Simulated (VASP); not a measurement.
## Fe: single point with PBEsol

The system is Fe.

```
Fe
1.0
     2.29480    0.00000    0.00000
     0.00000    2.29480    0.00000
     0.00000    0.00000    2.29480
Fe
1
Cartesian
  0.0000 0.0000 0.0000
```

This cell differs from its parent crystal: volume scaled by 1.08.

| Quantity | Value |
| --- | --- |
| Program | VASP 6.6.1 |
| Task | single point |
| Functional | PBEsol |
| Potentials or basis | VASP PAW PBE potentials, release 64 (Fe) |
| Cutoff | 520 eV |
| k mesh | 16 × 16 × 16 |
| Occupations | fermi-dirac, width 0.1 eV |
| Spin | no spin polarisation |
| Dipole correction | no |
| Further INCAR settings | ALGO = Normal; EDIFF = 1e-06; NBANDS = 10 |

```
Pressure               : -15.5 GPa
Band gap on the k mesh : zero (band 4 reaches 7.31 eV, above the bottom of band 5 at 4.63 eV)
```

Levels at points of the mesh, in eV from the Fermi level:
```csv
k point,band 2,band 3,band 4,band 5,band 6,band 7
"(0.00, 0.00, 0.00)",-3.61,-3.61,0.93,0.93,0.93,20.20
"(0.50, 0.00, 0.00)",-3.00,-1.16,-0.58,-0.58,1.06,5.50
"(0.50, 0.50, 0.00)",-2.46,-0.26,-0.26,1.97,5.65,5.65
"(0.50, 0.50, 0.50)",-3.29,-3.29,2.05,2.05,12.85,13.13
```

Run time: 11 s on 1 thread of Intel Xeon 6975P-C (shared host), peak memory 0.13 GiB.

Caveat: the PAW data sets were made with another functional, which shifts forces and pressure a little; the run has no spin polarisation. Spin polarisation is off, so any magnetic state and its effect on volume and gap are missing.
